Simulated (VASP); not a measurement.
Set up this calculation in VASP 6.6.1, as the native input.

```yaml
Task: single point
Functional: PBE
Potentials_or_basis: VASP PAW PBE potentials, release 64 (La, Al, N)
Cutoff: 600 eV
k_mesh: 5 × 5 × 2
Occupations: gaussian, width 0.2 eV
Spin: no spin polarisation
Dipole_correction: no
Further_INCAR_settings: ALGO = Normal; EDIFF = 1e-06; NBANDS = 24
```

The structure of LaAl3N2 lies in POSCAR:

```
LaAl3N2
1.0
    5.3554443481      0.0000000000      0.0000000000
   -2.6777221740      4.6379508540      0.0000000000
    0.0000000000      0.0000000000      7.0166580400
La Al N
1 3 2
Direct
    0.3333333333      0.6666666667      0.5000000000
    0.6666666667      0.3333333333      0.5000000000
    0.6666666667      0.3333333333      0.0000000000
    0.0000000000      0.0000000000      0.5000000000
    0.6666666667      0.3333333333      0.2462120934
    0.6666666667      0.3333333333      0.7537879066
```

The cell was generated, and may not be a known phase.

One way to write it, as run:

INCAR

```
SYSTEM = LaAl3N2
PREC = Accurate ; ENCUT = 600
EDIFF = 1E-6 ; ISMEAR = 0
SIGMA = 0.2 ; LREAL = .False.
LASPH = .True. ; NELM = 200
ALGO = Normal ; ISIF = 2
LWAVE = .False. ; LCHARG = .False.
GGA = PE ; NBANDS = 24
GGA_COMPAT = .False. ; LMAXMIX = 6
```

KPOINTS

```
regular mesh
0
Gamma
  5 5 2
  0 0 0
```

Potentials or basis: VASP PAW PBE potentials, release 64 (La, Al, N).

The run is started by

```sh
$ cat potpaw_PBE.64/La/POTCAR potpaw_PBE.64/Al/POTCAR potpaw_PBE.64/N/POTCAR > POTCAR
$ mpirun -np 1 vasp_std > vasp.out
```

Results of the run:

* Pressure: -0.2 GPa
* Largest force: 0.009 eV/Å
* Band gap on the k mesh: zero (bands 15 and 16 overlap by 0.50 eV)

Caveat: the k points lie up to 0.45 Å⁻¹ apart; spin-orbit coupling is left out, which moves the levels of the heavy elements.

It took 63 s on 1 thread of Intel Xeon 8481C, on a shared host, peak memory 0.37 GiB.
